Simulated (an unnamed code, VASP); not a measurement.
# SnO2 in VASP and in the unnamed code

```
Sn O
1.0
    -2.00550    2.00550    5.12274
     2.00550   -2.00550    5.12274
     2.00550    2.00550   -5.12274
Sn O
2 4
Direct
  0.75000 0.25000 0.50000
  0.00000 0.00000 0.00000
  0.66817 0.74047 0.92770
  0.95292 0.45292 0.50000
  0.20292 0.20292 0.00000
  0.54708 0.04708 0.50000
```

Alike in both runs: task single point; functional PBEsol; k mesh 10 × 10 × 10; occupations gaussian, width 0.05 eV; no spin polarisation.

```csv
,VASP,unnamed code
version,VASP 6.6.1,unnamed code
potentials or method,"VASP PAW PBE potentials, release 64 (Sn_d, O)","scalar-relativistic, plane waves, PAW"
plane-wave cutoff (eV),520,420
valence electrons in the cell,52,52
```

```csv
,VASP,unnamed code,unnamed code less VASP
gap on the k mesh at the Fermi level (eV),0.23,0.25,+0.016
least direct gap on the mesh (eV),0.93,0.94,+0.007
pressure (GPa),-1.0,-1.7,-0.63
"traceless stress, the component that is largest in VASP (GPa)",-2.18,-2.18,-0.001
rms of the force components (eV/Å),0.818,0.817,-0.0007
```

VASP's potentials were made for PBE, not for PBEsol, and the unnamed code warns of the same on its side. Atom by atom the forces differ by 0.021 eV/Å (rms over components). The functional is the same, so the differences come from potentials, cutoffs and numerics.

Time and hardware:

- unnamed code: 131 s of wall time on 2 threads of an Arm Neoverse N1, started by `dft run input.yaml --threads 2 --pin off --max-ram 4096MiB --backend cpu --events-out ev --progress --plain --runs-dir out`.

Each time is that of a single run on a host shared with other jobs, which can slow it. A time includes anything else that the run computed. The unnamed code was a development build.
